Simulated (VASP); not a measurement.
# Zr (P6_3/mmc) in VASP: single point with LDA

Aim: the single point of Zr with LDA.

Program: VASP 6.6.1. These are calculated values, not measurements. Logs are shortened: lines on timing, memory, paths and dates and some standing lists are left out, and cuts for length are marked.

### 1 The cell of the first run

The structure is hexagonal, space group P6_3/mmc (No. 194). The conventional cell has a = 3.144 Å, b = 3.144 Å, c = 5.093 Å, α = 90.00°, β = 90.00°, γ = 120.00°. Zr (site symmetry -6m2) has 12 Zr at 3.13 to 3.14 Å within 4.1 Å.

### 2 Single point, LDA

INCAR

```
SYSTEM = Zr
  PREC = Accurate
  ENCUT = 520
  EDIFF = 1E-6
  ISMEAR = -1
  SIGMA = 0.1
  LREAL = .False.
  LASPH = .True.
  NELM = 80
  ALGO = Normal
  ISIF = 2
  LWAVE = .False.
  LCHARG = .True.
  GGA = CA
  LELF = .True.
  LVHAR = .True.
  NBANDS = 19
```

KPOINTS

```
Automatic mesh
0
Gamma
  15 15 8
  0 0 0
```

POSCAR

```
Zr
1.0
    1.5717907932     -2.7224215127      0.0000000000
    1.5717907932      2.7224215127      0.0000000000
    0.0000000000      0.0000000000      5.0933176289
Zr
2
Direct
    0.6666666670      0.3333333330      0.2500000000
    0.3333333330      0.6666666670      0.7500000000
```

Potentials or basis: VASP PAW LDA potentials, release 64 (Zr_sv).

The run is started by

```bash
cat potpaw_LDA.64/Zr_sv/POTCAR > POTCAR
mpirun -np 1 vasp_std > vasp.out
```

OUTCAR:

```text
SYSTEM = Zr
   PREC = Accurate
   ENCUT = 520
   EDIFF = 1E-6
   ISMEAR = -1
   LREAL = .False.
   LASPH = .True.
   NELM = 80
   ISIF = 2
   GGA = CA

 ion  position               nearest neighbor table
   1  0.667  0.333  0.250-   2 3.13   2 3.13   2 3.13   2 3.13   2 3.13   2 3.13
   2  0.333  0.667  0.750-   1 3.13   1 3.13   1 3.13   1 3.13   1 3.13   1 3.13

  LATTYP: Found a hexagonal cell.
 ALAT       =     3.1435815864
 C/A-ratio  =     1.6202275936

  Lattice vectors:

 A1 = (   1.5717907932,  -2.7224215127,   0.0000000000)
 A2 = (   1.5717907932,   2.7224215127,   0.0000000000)
 A3 = (   0.0000000000,   0.0000000000,   5.0933176289)

Analysis of symmetry for initial positions (statically):
=====================================================================
 Subroutine PRICEL returns:
 Original cell was already a primitive cell.

 Routine SETGRP: Setting up the symmetry group for a
 hexagonal supercell.

 Subroutine GETGRP returns: Found 24 space group operations
 (whereof 12 operations were pure point group operations)
 out of a pool of 24 trial point group operations.

The static configuration has the point symmetry D_3d.
 The point group associated with its full space group is D_6h.

Analysis of symmetry for dynamics (positions and initial velocities):
=====================================================================
 Subroutine PRICEL returns:
 Original cell was already a primitive cell.

 Routine SETGRP: Setting up the symmetry group for a
 hexagonal supercell.

 Subroutine GETGRP returns: Found 24 space group operations
 (whereof 12 operations were pure point group operations)
 out of a pool of 24 trial point group operations.

The dynamic configuration has the point symmetry D_3d.
 The point group associated with its full space group is D_6h.

 Subroutine INISYM returns: Found 24 space group operations
 (whereof 12 operations are pure point group operations),
 and found     1 'primitive' translations

----------------------------------------------------------------------------------------

                                     Primitive cell

  volume of cell :      43.5894

  direct lattice vectors                    reciprocal lattice vectors
     1.571790793 -2.722421513  0.000000000     0.318108493 -0.183660024  0.000000000
     1.571790793  2.722421513  0.000000000     0.318108493  0.183660024  0.000000000
     0.000000000  0.000000000  5.093317629     0.000000000  0.000000000  0.196335684

[... 81 lines left out ...]
   ENCUT  =  520.0 eV  38.22 Ry    6.18 a.u.   5.84  5.84  9.47*2*pi/ulx,y,z
   NELM   =     80;   NELMIN=  2; NELMDL= -5     # of ELM steps
   EDIFF  = 0.1E-05   stopping-criterion for ELM
   LREAL  =      F    real-space projection
   EDIFFG = 0.1E-04   stopping-criterion for IOM
   NSW    =      0    number of steps for IOM
   IBRION =     -1    ionic relax: 0-MD 1-quasi-New 2-CG
   NFREE  =      0    steps in history (QN), initial steepest desc. (CG)
   ISIF   =      2    stress and relaxation
   ISYM   =      2    0-nonsym 1-usesym 2-fastsym
   POTIM  = 0.5000    time-step for ionic-motion
   TEBEG  =    0.0;   TEEND  =   0.0 temperature during run
   PSTRESS=    0.0 pullay stress
   NELECT =      24.0000    total number of electrons
   NUPDOWN=      -1.0000    fix difference up-down
   EMIN   =  10.00;   EMAX   =-10.00  energy-range for DOS
   EFERMI =   0.00;   METHOD = LEGACY
   ISMEAR =    -1;   SIGMA  =   0.10  broadening in eV -4-tet -1-fermi 0-gaus
   EFERMI_NEDOS =   21; number of points for ismear=-14 and -15
   IALGO  =     38    algorithm
   IMIX   =      4    mixing-type and parameters
     AMIX     =   0.40;   BMIX     =  1.00
     AMIX_MAG =   1.60;   BMIX_MAG =  1.00
  volume/ion in A,a.u.               =      21.79       147.08
  Fermi-wavevector in a.u.,A,eV,Ry     =   1.341791  2.535618 24.495980  1.800404
  Thomas-Fermi vector in A             =   2.469997
   LORBIT       =      0    0 simple, 1 ext, 2 COOP (PROOUT), +10 PAW based schemes
   GGA     = CA    functional components
   LHFCALC =     F    Hartree Fock is set to
   AEXX    =    0.0000 exact exchange contribution
   IVDW    =     0    specifies the selected vdW correction
   LEPSILON=     F    determine dielectric tensor
   LRPA    =     F    only Hartree local field effects (RPA)
 non-spin polarized calculation
  energy-cutoff  :      520.00
  volume of cell :       43.59
 maximum number of plane-waves:      1194
 NGX is ok and might be reduce to    24

 number of electron      23.9999999 magnetization

 Free energy of the ion-electron system (eV)
  ---------------------------------------------------
  ext. energy  EPLUGINS =         0.00000000
  ---------------------------------------------------
  free energy    TOTEN  =       -18.61870247 eV

  energy without entropy =      -18.54966189  energy(sigma->0) =      -18.58418218

 E-fermi :   9.5139     XC(G=0): -11.5975

 val. band max:        9.5049072994   @ k =   0.2000   0.2000   0.5000
 cond. band min:       9.5152622655   @ k =   0.0000   0.0000   0.5000
 fundamental gap:      0.0103549661
 Fermi energy:         9.5138867874

 k-point     1 :       0.0000    0.0000    0.0000
  band No.  band energies     occupation
      1     -38.8873      2.00000
      2     -38.6921      2.00000
      3     -17.6670      2.00000
      4     -16.5870      2.00000
      5     -16.5870      2.00000
      6     -16.4461      2.00000
[... 505 lines left out ...]
      6     -17.0298      2.00000
[... 11 lines left out ...]
     18      14.6320      0.00000
     19      16.5778      0.00000

 [... further k-points ...]

------------------------ aborting loop because EDIFF is reached ----------------------------------------

  FORCE on cell =-STRESS in cart. coord.  units (eV):
  Direction    XX          YY          ZZ          XY          YZ          ZX
  --------------------------------------------------------------------------------------
  -------------------------------------------------------------------------------------
  Total        0.0072162      0.0072162      0.0419076      0.0000000      0.0000000     -0.0000000
  in kB        0.2652411      0.2652411      1.5403605      0.0000000      0.0000000     -0.0000000
  external PRESSURE =       0.6902809 kB  Pullay stress =       0.0000000 kB

 VOLUME and BASIS-vectors are now :
 -----------------------------------------------------------------------------
  energy-cutoff  :      520.00
  volume of cell :       43.59
      direct lattice vectors                 reciprocal lattice vectors
     1.571790793 -2.722421513  0.000000000     0.318108493 -0.183660024  0.000000000
     1.571790793  2.722421513  0.000000000     0.318108493  0.183660024  0.000000000
     0.000000000  0.000000000  5.093317629     0.000000000  0.000000000  0.196335684

 POSITION                                       TOTAL-FORCE (eV/Angst)
 -----------------------------------------------------------------------------------
      1.57179     -0.90747      1.27333        -0.000000      0.000000      0.000000
      1.57179      0.90747      3.81999         0.000000     -0.000000      0.000000
 -----------------------------------------------------------------------------------
    total drift:                               -0.000000      0.000001     -0.000000

  FREE ENERGIE OF THE ION-ELECTRON SYSTEM (eV)
  ---------------------------------------------------
  free  energy   TOTEN  =       -18.6187024690 eV

  energy  without entropy=      -18.5496618858  energy(sigma->0) =      -18.58418218
```

Wall time 34 s (1 thread of AMD EPYC 9R45 (Zen 5), shared host); peak memory 0.18 GiB.

What came out:

```
Free energy            : -18.6187 eV
Pressure               : 0.1 GPa
Band gap on the k mesh : zero (bands 12 and 13 overlap by 1.35 eV)
```
